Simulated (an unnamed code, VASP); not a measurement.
Two plane-wave programs on Pd4Pt

```
Pd Pt
1.0
     4.35424    0.00000    0.00000
    -2.17712    3.77088    0.00000
     0.00000    0.00000    7.50643
Pd Pt
4 1
Direct
  0.00000 0.00000 0.17585
  0.00000 0.00000 0.82415
  0.33333 0.66667 0.00000
  0.66667 0.33333 0.00000
  0.00000 0.00000 0.50000
```

Alike in both runs: functional PBE; k mesh 5 × 5 × 2; occupations gaussian, width 0.2 eV; no spin polarisation.

The unnamed code relaxed the structure, and its values are those at the end. VASP's run is a single point on that final structure, the one shown.

|  | VASP | unnamed code |
| --- | --- | --- |
| version | VASP 6.6.1 | unnamed code |
| potentials or method | VASP PAW PBE potentials, release 64 (Pd, Pt) | scalar-relativistic, plane waves, PAW |
| plane-wave cutoff (eV) | 520 | 420 |
| valence electrons in the cell | 50 | 90 |

|  | VASP | unnamed code | unnamed code less VASP |
| --- | --- | --- | --- |
| gap on the k mesh at the Fermi level (eV) | none | none | - |
| pressure (GPa) | -0.9 | -0.7 | +0.23 |
| rms of the force components (eV/Å) | 0.005 | 0.005 | +0.0002 |

A gap of «none» marks a metal or a gap that the smearing closes. VASP's potentials hold 50 valence electrons a cell and the unnamed code's 90, so a difference there can come from the potentials and not from the codes.

The k mesh is coarse, so the values compare programs but aren't converged. Spin-orbit coupling is off throughout.

Time and hardware:

- unnamed code: 26 s of wall time on 1 thread of an Intel Xeon Platinum 8488C (Sapphire Rapids), started by `dft run input.yaml --threads 1 --pin off --max-ram 2560MiB --backend cpu --events-out ev --progress --plain --runs-dir out`.

Each time is that of a single run on a shared host, so it is rough. The unnamed code's time covers its whole relaxation, of 9 steps. The unnamed code was a development build.
